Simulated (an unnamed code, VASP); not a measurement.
## Two plane-wave programs on Zn3F

```xyz
4
Lattice="3.5824 0.0000 0.0000 0.0000 3.5824 0.0000 0.0000 0.0000 3.5824" Properties=species:S:1:pos:R:3 pbc="T T T"
Zn    0.0000    1.7912    1.7912
Zn    1.7912    0.0000    1.7912
Zn    1.7912    1.7912    0.0000
F     0.0000    0.0000    0.0000
```

Change from the starting cell: species swapped into the CdAu3 type (Pm-3m, No. 221).

Alike in both runs: task relaxation of cell and atoms; functional PBE; k mesh 6 × 6 × 6; occupations gaussian, width 0.1 eV; no spin polarisation.

|  | VASP | unnamed code |
| --- | --- | --- |
| version | VASP 6.6.1 | unnamed code |
| potentials or method | VASP PAW PBE potentials, release 64 (Zn, F), cutoff 600 eV | scalar-relativistic, plane waves, PAW |
| valence electrons in the cell | 43 | 43 |

|  | VASP | unnamed code | unnamed code less VASP |
| --- | --- | --- | --- |
| gap on the k mesh at the Fermi level, each at its own relaxed structure (eV) | none | none | - |
| relaxed volume (Å³/atom) | 15.43 | 15.43 | +0.003 |
| relaxed length of the cell vector where the two differ most in proportion (Å) | 3.952 | 3.952 | +0.0002 |

A gap of «none» marks a metal or a gap that the smearing closes.

Noted on VASP's run: the volume moved by over 15 %.

Cost of the runs:

- unnamed code: 19 s of wall time on 1 thread of an Arm Neoverse V1, started by `dft run input.yaml --threads 1 --pin off --max-ram 2560MiB --backend cpu --events-out ev --progress --plain --runs-dir out`.

Each time is that of a single run on a shared host, so it is rough. The unnamed code's time covers its whole relaxation, of 9 steps. The unnamed code was a development build.
